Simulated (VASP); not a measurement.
Input of a VASP 6.6.1 run:

Contents of INCAR:

```
SYSTEM = Y3F2
PREC     = Accurate       ! precision mode
ENCUT    = 520            ! plane-wave cutoff, eV
EDIFF    = 1E-7           ! SCF threshold, eV
ISMEAR   = 0              ! smearing method
SIGMA    = 0.1            ! smearing width, eV
LREAL    = .False.        ! projectors in reciprocal space
LASPH    = .True.         ! aspherical terms in the spheres
NELM     = 100            ! most SCF steps
ALGO     = Normal         ! electronic algorithm
ISIF     = 2              ! what is computed and relaxed
LWAVE    = .False.        ! write WAVECAR
LCHARG   = .False.        ! write CHGCAR
GGA      = PE             ! functional
NBANDS   = 32             ! bands
```

Contents of KPOINTS:

```
regular mesh
0
Gamma
  6 6 6
  0 0 0
```

Contents of POSCAR:

```
Y3F2
1.0
    1.8396503681      1.0621226352      8.8246570036
   -1.8396503681      1.0621226352      8.8246570036
    0.0000000000     -2.1242452705      8.8246570036
Y F
3 2
Direct
    0.0000000000      0.0000000000      0.0000000000
    0.2187900199      0.2187900199      0.2187900199
    0.7812099801      0.7812099801      0.7812099801
    0.3986013547      0.3986013547      0.3986013547
    0.6013986453      0.6013986453      0.6013986453
```

Potentials or basis: VASP PAW PBE potentials, release 64 (Y_sv, F).

The run is started by

```bash
$ cat potpaw_PBE.64/Y_sv/POTCAR potpaw_PBE.64/F/POTCAR > POTCAR
$ mpirun -np 1 vasp_std > vasp.out
```

(1) Predict the pressure.

(2) What does it give for the band gap on the k mesh?

Answers

(1) -0.1 GPa.

(2) zero (an odd number of electrons rules out a gap without spin polarisation).

Cost: the PBE single point behind this (5 atoms in its input) took 22 min (wall time) on one MPI rank of AMD EPYC 7R13. The host was shared with other jobs.
